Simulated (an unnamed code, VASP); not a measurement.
Al: VASP beside the unnamed code

```
CELL_PARAMETERS angstrom
-1.60632 1.60632 -1.60632
-1.60632 -1.60632 1.60632
-1.28505 6.10401 6.74654
ATOMIC_POSITIONS crystal
Al 0.73750 0.56250 0.87500
Al 0.46250 0.43750 0.12500
Al 0.88750 0.81250 0.37500
Al 0.31250 0.18750 0.62500
```

Alike in both runs: task single point; functional PBEsol; k mesh 16 × 16 × 5; occupations gaussian, width 0.15 eV; no spin polarisation.

|  | VASP | unnamed code |
| --- | --- | --- |
| version | VASP 6.6.1 | unnamed code |
| potentials or method | VASP PAW PBE potentials, release 64 (Al) | scalar-relativistic, plane waves, PAW |
| plane-wave cutoff (eV) | 520 | 420 |
| valence electrons in the cell | 12 | 12 |

The unnamed code gave:

| Property | Result |
| --- | --- |
| gap on the k mesh at the Fermi level (eV) | none |
| pressure (GPa) | 3.4 |
| traceless stress, the component that is largest in VASP (GPa) | 4.90 |
| rms of the force components (eV/Å) | 0.828 |

Problem. Estimate VASP's values.

Solution. gap on the k mesh at the Fermi level (eV): none; pressure (GPa): 3.5; traceless stress, the component that is largest in VASP (GPa): 4.92; rms of the force components (eV/Å): 0.833.

VASP's potentials were made for PBE, not for PBEsol, and the unnamed code warns of the same on its side. Atom by atom the forces differ by 0.004 eV/Å (rms over components). A gap of «none» marks a metal or a gap that the smearing closes. With one functional, cell and mesh, what is left measures potentials, basis and numerics.

How long it took:

- unnamed code: 33 s of wall time on 2 threads of an Arm Neoverse N1, started by `dft run input.yaml --threads 2 --pin off --max-ram 4096MiB --backend cpu --events-out ev --progress --plain --runs-dir out`.

Each time is that of a single run on a shared host, so it is rough. A run may also have computed things that aren't shown. The unnamed code was a development build. These times show the scale of the cost.
